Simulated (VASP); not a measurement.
# HfTe2 in VASP: further runs

Runs on HfTe2. Level: PBE+D3(BJ). Tasks: single point.

Program: VASP 6.6.1. These are calculated values, not measurements. Logs are shortened: lines on timing, memory, paths and dates and some standing lists are left out, and cuts for length are marked.

## Step 1: The cell of the first run

The cell holds a slab with vacuum, 3 atoms: a = 3.592 Å, b = 3.592 Å, c = 32.000 Å, α = 90.00°, β = 90.00°, γ = 120.00°.

## Step 2: Single point, PBE+D3(BJ)

Contents of INCAR:

```
ALGO = Normal ; DIPOL = 0.5 0.5 0.500
EDIFF = 1E-6 ; ENCUT = 400
GGA = PE ; GGA_COMPAT = F
IDIPOL = 3 ; ISIF = 2
ISMEAR = 0 ; IVDW = 12
LASPH = T ; LCHARG = F
LDIPOL = T ; LREAL = F
LWAVE = F ; NBANDS = 18
NELM = 120 ; NELMDL = -8
PREC = Accurate ; SIGMA = 0.1
```

Contents of KPOINTS:

```
k-points
0
Gamma
  12 12 1
```

Contents of POSCAR:

```
HfTe2
1.0
    3.5920000000      0.0000000000      0.0000000000
   -1.7960000000      3.1107632504      0.0000000000
    0.0000000000      0.0000000000     32.0000000000
Hf Te
1 2
Direct
    0.0000000000      0.0000000000      0.5000000000
    0.3333333333      0.6666666667      0.5580312500
    0.6666666667      0.3333333333      0.4419687500
```

Potentials or basis: VASP PAW PBE potentials, release 64 (Hf_pv, Te).

Started as:

```bash
$ cat potpaw_PBE.64/Hf_pv/POTCAR potpaw_PBE.64/Te/POTCAR > POTCAR
$ mpirun -np 1 vasp_std > vasp.out
```

OUTCAR:

```text
EDIFF = 1E-6
   ENCUT = 400
   GGA = PE
   ISIF = 2
   ISMEAR = 0
   IVDW = 12
   LASPH = T
   LREAL = F
   NELM = 120
   NELMDL = -8
   PREC = Accurate
 IVDW          = 12

 ion  position               nearest neighbor table
   1  0.000  0.000  0.500-   2 2.78   3 2.78   3 2.78   2 2.78   3 2.78   2 2.78
   2  0.333  0.667  0.558-   1 2.78   1 2.78   1 2.78
   3  0.667  0.333  0.442-   1 2.78   1 2.78   1 2.78

  LATTYP: Found a hexagonal cell.
 ALAT       =     3.5920000000
 C/A-ratio  =     8.9086859688

  Lattice vectors:

 A1 = (   3.5920000000,   0.0000000000,   0.0000000000)
 A2 = (  -1.7960000000,   3.1107632504,   0.0000000000)
 A3 = (   0.0000000000,   0.0000000000,  32.0000000000)

Analysis of symmetry for initial positions (statically):
=====================================================================
 Subroutine PRICEL returns:
 Original cell was already a primitive cell.

 Routine SETGRP: Setting up the symmetry group for a
 hexagonal supercell.

 Subroutine GETGRP returns: Found 12 space group operations
 (whereof 12 operations were pure point group operations)
 out of a pool of 24 trial point group operations.

The static configuration has the point symmetry D_3d.

Analysis of symmetry for dynamics (positions and initial velocities):
=====================================================================
 Subroutine PRICEL returns:
 Original cell was already a primitive cell.

 Routine SETGRP: Setting up the symmetry group for a
 hexagonal supercell.

 Subroutine GETGRP returns: Found 12 space group operations
 (whereof 12 operations were pure point group operations)
 out of a pool of 24 trial point group operations.

The dynamic configuration has the point symmetry D_3d.

 Subroutine INISYM returns: Found 12 space group operations
 (whereof 12 operations are pure point group operations),
 and found     1 'primitive' translations

----------------------------------------------------------------------------------------

                                     Primitive cell

  volume of cell :     357.5636

  direct lattice vectors                    reciprocal lattice vectors
     3.592000000  0.000000000  0.000000000     0.278396437  0.160732258  0.000000000
    -1.796000000  3.110763250  0.000000000     0.000000000  0.321464515  0.000000000
     0.000000000  0.000000000 32.000000000     0.000000000  0.000000000  0.031250000

  length of vectors
     3.592000000  3.592000000 32.000000000     0.321464515  0.321464515  0.031250000

  position of ions in fractional coordinates (direct lattice)
     0.000000000  0.000000000  0.500000000
     0.333333333  0.666666667  0.558031250
     0.666666667  0.333333333  0.441968750

  ion indices of the primitive-cell ions
   primitive index   ion index
                 1           1
                 2           2
                 3           3

----------------------------------------------------------------------------------------

 KPOINTS: k-points

Automatic generation of k-mesh.
 Grid dimensions read from file:
 generate k-points for:   12   12    1

 Generating k-lattice:

  Cartesian coordinates                     Fractional coordinates (reciprocal lattice)
     0.023199703  0.013394355  0.000000000     0.083333333  0.000000000  0.000000000
     0.000000000  0.026788710  0.000000000     0.000000000  0.083333333  0.000000000
     0.000000000  0.000000000  0.031250000     0.000000000  0.000000000  1.000000000

  Length of vectors
     0.026788710  0.026788710  0.031250000

  Shift w.r.t. Gamma in fractional coordinates (k-lattice)
     0.000000000  0.000000000  0.000000000

 Subroutine IBZKPT returns following result:
 ===========================================

 Found     19 irreducible k-points:

 Following reciprocal coordinates:
            Coordinates               Weight
  0.000000  0.000000  0.000000      1.000000
  0.083333  0.000000  0.000000      6.000000
  0.166667  0.000000  0.000000      6.000000
  0.250000  0.000000  0.000000      6.000000
  0.333333 -0.000000  0.000000      6.000000
  0.416667 -0.000000  0.000000      6.000000
[... 11 lines left out ...]
  0.333333  0.250000  0.000000     12.000000
  0.333333  0.333333  0.000000      2.000000
   k-points           NKPTS =     19   k-points in BZ     NKDIM =     19   number of bands    NBANDS=     18
   number of dos      NEDOS =    301   number of ions     NIONS =      3
   total plane-waves  NPLWV = 120960
   dimension x,y,z NGX =    24 NGY =   24 NGZ =  210
   dimension x,y,z NGXF=    48 NGYF=   48 NGZF=  420
   ions per type =               1   2
   NGX,Y,Z   is equivalent  to a cutoff of  11.11, 11.11, 10.91 a.u.
   NGXF,Y,Z  is equivalent  to a cutoff of  22.22, 22.22, 21.82 a.u.
 SYSTEM =  unknown system
   PREC   = accura    normal or accurate (medium, high low for compatibility)
   ISTART =      0    job   : 0-new  1-cont  2-samecut
   ICHARG =      2    charge: 1-file 2-atom 10-const
   ISPIN  =      1    spin polarized calculation?
   LNONCOLLINEAR =      F non collinear calculations
   LSORBIT =      F    spin-orbit coupling
   LASPH  =      T    aspherical Exc in radial PAW
   ENCUT  =  400.0 eV  29.40 Ry    5.42 a.u.   5.86  5.86 52.18*2*pi/ulx,y,z
   NELM   =    120;   NELMIN=  2; NELMDL= -8     # of ELM steps
   EDIFF  = 0.1E-05   stopping-criterion for ELM
   LREAL  =      F    real-space projection
   EDIFFG = 0.1E-04   stopping-criterion for IOM
   NSW    =      0    number of steps for IOM
   IBRION =     -1    ionic relax: 0-MD 1-quasi-New 2-CG
   NFREE  =      0    steps in history (QN), initial steepest desc. (CG)
   ISIF   =      2    stress and relaxation
   ISYM   =      2    0-nonsym 1-usesym 2-fastsym
   POTIM  = 0.5000    time-step for ionic-motion
   TEBEG  =    0.0;   TEEND  =   0.0 temperature during run
   PSTRESS=    0.0 pullay stress
   NELECT =      22.0000    total number of electrons
   NUPDOWN=      -1.0000    fix difference up-down
   EMIN   =  10.00;   EMAX   =-10.00  energy-range for DOS
   EFERMI =   0.00;   METHOD = LEGACY
   ISMEAR =     0;   SIGMA  =   0.10  broadening in eV -4-tet -1-fermi 0-gaus
   EFERMI_NEDOS =   21; number of points for ismear=-14 and -15
   IALGO  =     38    algorithm
   IMIX   =      4    mixing-type and parameters
     AMIX     =   0.40;   BMIX     =  1.00
     AMIX_MAG =   1.60;   BMIX_MAG =  1.00
  volume/ion in A,a.u.               =     119.19       804.32
  Fermi-wavevector in a.u.,A,eV,Ry     =   0.646296  1.221322  5.683129  0.417698
  Thomas-Fermi vector in A             =   1.714232
   LORBIT       =      0    0 simple, 1 ext, 2 COOP (PROOUT), +10 PAW based schemes
   GGA     = PE    functional components
   LHFCALC =     F    Hartree Fock is set to
   AEXX    =    0.0000 exact exchange contribution
   IVDW    =    12    specifies the selected vdW correction
   LEPSILON=     F    determine dielectric tensor
   LRPA    =     F    only Hartree local field effects (RPA)
 non-spin polarized calculation
 Gauss-broadening in eV      SIGMA  =   0.10
  energy-cutoff  :      400.00
  volume of cell :      357.56
 maximum number of plane-waves:      6534
 NGX is ok and might be reduce to    24
   NGX = 11   NGY = 11   NGZ =105

 number of electron      21.9999999 magnetization

 dipolmoment           0.000000      0.000000     -0.000000 electrons x Angstroem

 Free energy of the ion-electron system (eV)
  ---------------------------------------------------
  ext. energy  EPLUGINS =         0.00000000
  ---------------------------------------------------
  free energy    TOTEN  =       -18.09117295 eV

  energy without entropy =      -18.08353602  energy(sigma->0) =      -18.08735448

 E-fermi :  -1.8630     XC(G=0):  -2.6182

 val. band max:       -1.9319676873   @ k =   0.0833   0.0833   0.0000
 cond. band min:      -1.8507854330   @ k =   0.0833   0.0000   0.0000
 fundamental gap:      0.0811822543
 Fermi energy:        -1.8630076294

 k-point     1 :       0.0000    0.0000    0.0000
  band No.  band energies     occupation
      1     -32.8131      2.00000
      2     -32.7188      2.00000
      3     -32.7188      2.00000
      4     -14.7804      2.00000
      5     -13.7304      2.00000
      6      -7.3051      2.00000
[... 10 lines left out ...]
     17       2.5314      0.00000
     18       2.9266      0.00000

 k-point     2 :       0.0833    0.0000    0.0000
  band No.  band energies     occupation
      1     -32.8098      2.00000
      2     -32.7330      2.00000
      3     -32.7220      2.00000
      4     -14.6773      2.00000
      5     -13.6768      2.00000
      6      -7.1812      2.00000
[... 10 lines left out ...]
     17       2.4956      0.00000
     18       2.6481      0.00000

 k-point     3 :       0.1667    0.0000    0.0000
  band No.  band energies     occupation
      1     -32.8010      2.00000
      2     -32.7713      2.00000
      3     -32.7307      2.00000
      4     -14.3787      2.00000
      5     -13.5219      2.00000
      6      -6.8266      2.00000
[... 10 lines left out ...]
     17       2.6976      0.00000
     18       2.7423      0.00000

 k-point     4 :       0.2500    0.0000    0.0000
  band No.  band energies     occupation
      1     -32.8236      2.00000
      2     -32.7885      2.00000
      3     -32.7426      2.00000
      4     -13.9214      2.00000
      5     -13.2842      2.00000
      6      -6.3268      2.00000
[... 270 lines left out ...]
      4     -12.7265      2.00000
      5     -12.6800      2.00000
      6      -6.6923      2.00000
[... 10 lines left out ...]
     17       3.3594      0.00000
     18       4.4367      0.00000

 k-point    18 :       0.3333    0.2500    0.0000
  band No.  band energies     occupation
      1     -32.8876      2.00000
      2     -32.8280      2.00000
      3     -32.7598      2.00000
      4     -12.5520      2.00000
      5     -12.4250      2.00000
      6      -6.9563      2.00000
[... 10 lines left out ...]
     17       3.5524      0.00000
     18       4.4051      0.00000

 k-point    19 :       0.3333    0.3333    0.0000
  band No.  band energies     occupation
      1     -32.8620      2.00000
      2     -32.8620      2.00000
      3     -32.7583      2.00000
      4     -12.4112      2.00000
      5     -12.4112      2.00000
      6      -6.6094      2.00000
[... 10 lines left out ...]
     17       2.7477      0.00000
     18       5.0201      0.00000

------------------------ aborting loop because EDIFF is reached ----------------------------------------

 vacuum level on the upper side and lower side of the slab       (xc-potential included)        -0.006        -0.006

 Edisp (eV)   -1.06660

 E8    (eV) :    -0.5421

  FORCE on cell =-STRESS in cart. coord.  units (eV):
  Direction    XX          YY          ZZ          XY          YZ          ZX
  --------------------------------------------------------------------------------------
  -------------------------------------------------------------------------------------
  Total       5.70956     5.70956     3.23843     0.00000     0.00000     0.00000
  in kB      25.58351    25.58351    14.51081     0.00000     0.00000     0.00000
  external pressure =       21.89 kB  Pullay stress =        0.00 kB

 VOLUME and BASIS-vectors are now :
 -----------------------------------------------------------------------------
  energy-cutoff  :      400.00
  volume of cell :      357.56
      direct lattice vectors                 reciprocal lattice vectors
     3.592000000  0.000000000  0.000000000     0.278396437  0.160732258  0.000000000
    -1.796000000  3.110763250  0.000000000     0.000000000  0.321464515  0.000000000
     0.000000000  0.000000000 32.000000000     0.000000000  0.000000000  0.031250000

 POSITION                                       TOTAL-FORCE (eV/Angst)
 -----------------------------------------------------------------------------------
      0.00000      0.00000     16.00000         0.000000      0.000000      0.000000
     -0.00000      2.07384     17.85700        -0.000000     -0.000000      0.877707
      1.79600      1.03692     14.14300        -0.000000      0.000000     -0.877707
 -----------------------------------------------------------------------------------
    total drift:                               -0.000000     -0.000000     -0.000000

  FREE ENERGIE OF THE ION-ELECTRON SYSTEM (eV)
  ---------------------------------------------------
  free  energy   TOTEN  =       -19.1577719965 eV

  energy  without entropy=      -19.1501350651  energy(sigma->0) =      -19.15395353

 vacuum level on the upper side and lower side of the slab         2.486         2.486
```

It took 5.1 min on 1 thread of Intel Xeon (Emerald Rapids), shared host; peak memory 0.36 GiB.

What came out:

* Free energy: -19.1578 eV
* Largest force: 0.878 eV/Å
* Band gap on the k mesh: zero (bands 11 and 12 overlap by 1.84 eV)
* Dispersion energy per atom: -0.356 eV

Forces on the atoms (eV/Å):
```
Hf   0.000  0.000  0.000
Te   0.000  0.000  0.878
Te   0.000  0.000 -0.878
```

Caveat: spin-orbit coupling is left out, which moves the levels of the heavy elements.

(Continued in part 2 of 2.)

The gap in the log of VASP goes by the Fermi energy; the results here count the filled bands.